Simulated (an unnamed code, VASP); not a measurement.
**Two plane-wave programs on WS2**

Contents of POSCAR:

```
WS2
1.0
    3.1699446835      0.0000000000      0.0000000000
   -1.5849723417      2.7452526245      0.0000000000
    0.0000000000      0.0000000000     13.0644580739
W S
2 4
Direct
    0.3333333333      0.6666666667      0.2500000000
    0.6666666667      0.3333333333      0.7500000000
    0.3333333333      0.6666666667      0.6301605128
    0.6666666667      0.3333333333      0.1301605128
    0.3333333333      0.6666666667      0.8698394872
    0.6666666667      0.3333333333      0.3698394872
```

Contents of INCAR.step1:

```
SYSTEM = WS2
  ALGO = Normal
  EDIFF = 1E-4
  ENCUT = 520
  GGA = PE
  ISMEAR = 0
  LASPH = .TRUE.
  LCHARG = .FALSE.
  LREAL = .FALSE.
  LWAVE = .TRUE.
  NBANDS = 35
  NELM = 60
  PREC = Accurate
  SIGMA = 0.01
```

Contents of INCAR.step2:

```
SYSTEM = WS2
  ALGO = Normal
  EDIFF = 1E-6
  ENCUT = 520
  ISIF = 2
  ISMEAR = 0
  ISTART = 1
  LASPH = .TRUE.
  LCHARG = .FALSE.
  LMIXTAU = .TRUE.
  LREAL = .FALSE.
  LWAVE = .FALSE.
  METAGGA = R2SCAN
  NBANDS = 35
  NELM = 60
  PREC = Accurate
  SIGMA = 0.01
```

File KPOINTS:

```
k-points
0
G
  12 12 2
  0 0 0
```

Input for the unnamed code:

```yaml
crystal:
  lattice:
    - [3.1699446835, 0.0, 0.0]
    - [-1.5849723417, 2.7452526245, 0.0]
    - [0.0, 0.0, 13.0644580739]
  atoms:
    - { symbol: W, position: [0.3333333333, 0.6666666667, 0.25] }
    - { symbol: W, position: [0.6666666667, 0.3333333333, 0.75] }
    - { symbol: S, position: [0.3333333333, 0.6666666667, 0.6301605128] }
    - { symbol: S, position: [0.6666666667, 0.3333333333, 0.1301605128] }
    - { symbol: S, position: [0.3333333333, 0.6666666667, 0.8698394872] }
    - { symbol: S, position: [0.6666666667, 0.3333333333, 0.3698394872] }
kpoints:
  mp_grid: { grid: [12, 12, 2] }
  band_path:
    path:
      - [0.0, 0.0, 0.0]
      - [0.5, 0.0, 0.0]
      - [0.3333333333, 0.3333333333, 0.0]
      - [0.0, 0.0, 0.5]
      - [0.5, 0.0, 0.5]
      - [0.3333333333, 0.3333333333, 0.5]
      - [0.171875, 0.171875, 0.0]
    npoints: 1
hamiltonian:
  xc: r2scan
scf:
  occupations: { method: fixed }
  n_extra_bands: 5
output:
  forces: true
  stress: true
  eigenvalues: true
```

Change from the starting cell: uniaxial z strain +4.6%.

Alike in both runs: task single point; functional r2SCAN; k mesh 12 × 12 × 2; no spin polarisation.

```csv
,VASP,unnamed code
version,VASP 6.6.1,unnamed code
potentials or method,"VASP PAW PBE potentials, release 64 (W_sv, S)","plane waves, PAW"
plane-wave cutoff (eV),520,500
occupations,"gaussian, width 0.01 eV",fixed
valence electrons in the cell,52,52
```

|  | VASP | unnamed code | unnamed code less VASP |
| --- | --- | --- | --- |
| gap on the k mesh at the Fermi level (eV) | 1.39 | 1.38 | -0.009 |
| pressure (GPa) | 0.7 | 0.5 | -0.19 |
| traceless stress, the component that is largest in VASP (GPa) | -0.94 | -0.88 | +0.055 |
| rms of the force components (eV/Å) | 0.012 | 0.022 | +0.0104 |

VASP's potentials were made for PBE, not for r2SCAN. Atom by atom the forces differ by 0.010 eV/Å (rms over components).

Spin-orbit coupling is off throughout.

Run times:

|  | unnamed code | VASP |
| --- | --- | --- |
| wall time | 14 s | not given |
| run on | 4 threads | 1 core |
| processor | Intel Xeon at 2.5 GHz (Skylake/Cascade Lake) | Intel Xeon 6975P-C (Granite Rapids) |
| launch command | `dft run input.yaml --threads 4 --pin off --max-ram 4608MiB --backend cpu --events-out ev --progress --plain --runs-dir out` | `mpirun -np 1 vasp_std > vasp.out` |

Each run was timed once on a host shared with other jobs, which can slow it. A time includes anything else that the run computed. The unnamed code was a development build. These times show the scale of the cost.
